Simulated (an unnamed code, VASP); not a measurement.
## BaTiO3 in VASP and in the unnamed code

```
Ba Ti O
1.0
     4.02394    0.00000    0.00000
     0.00000    2.86542    2.84580
     0.00000   -2.86542    2.84580
Ba Ti O
1 1 3
Direct
  0.00000 0.00000 0.00000
  0.50000 0.50790 0.50790
  0.00000 0.49210 0.49210
  0.50000 0.50251 0.99371
  0.50000 0.99371 0.50251
```

Change from the starting cell: equal xx and yy strain of +1 %.

Alike in both runs: task single point; functional PBE; k mesh 8 × 8 × 8; occupations fermi-dirac, width 0.05 eV; no spin polarisation.

```csv
,VASP,unnamed code
version,VASP 6.6.1,unnamed code
potentials or method,"VASP PAW PBE potentials, release 64 (Ba_sv, Ti_sv, O), cutoff 520 eV","all-electron LAPW, scalar-relativistic"
```

The unnamed code gave:

```
pressure (GPa)                                                : -1.3
traceless stress, the component that is largest in VASP (GPa) : -0.84
rms of the force components (eV/Å)                            : 0.110
```

What did VASP give for the same quantities?

Pressure (GPa): 0.3; traceless stress, the component that is largest in VASP (GPa): -0.87; rms of the force components (eV/Å): 0.104.

Atom by atom the forces differ by 0.009 eV/Å (rms over components). The unnamed code ran all-electron here, and VASP with PAW potentials.

Neither program's run includes spin-orbit coupling.

Time and hardware:

|  | VASP | unnamed code |
| --- | --- | --- |
| wall time | not given | 206 s |
| run on | 1 core | 2 threads |
| processor | Intel Xeon Platinum 8259CL (Skylake/Cascade Lake) | Arm Neoverse V1 |
| launch command | `mpirun -np 1 vasp_std > vasp.out` | `dft run input.yaml --threads 2 --pin off --max-ram 6144MiB --backend cpu --events-out ev --progress --plain --runs-dir out` |

Each run was timed once on a host shared with other jobs, which can slow it. A time includes anything else that the run computed. The unnamed code was a development build.
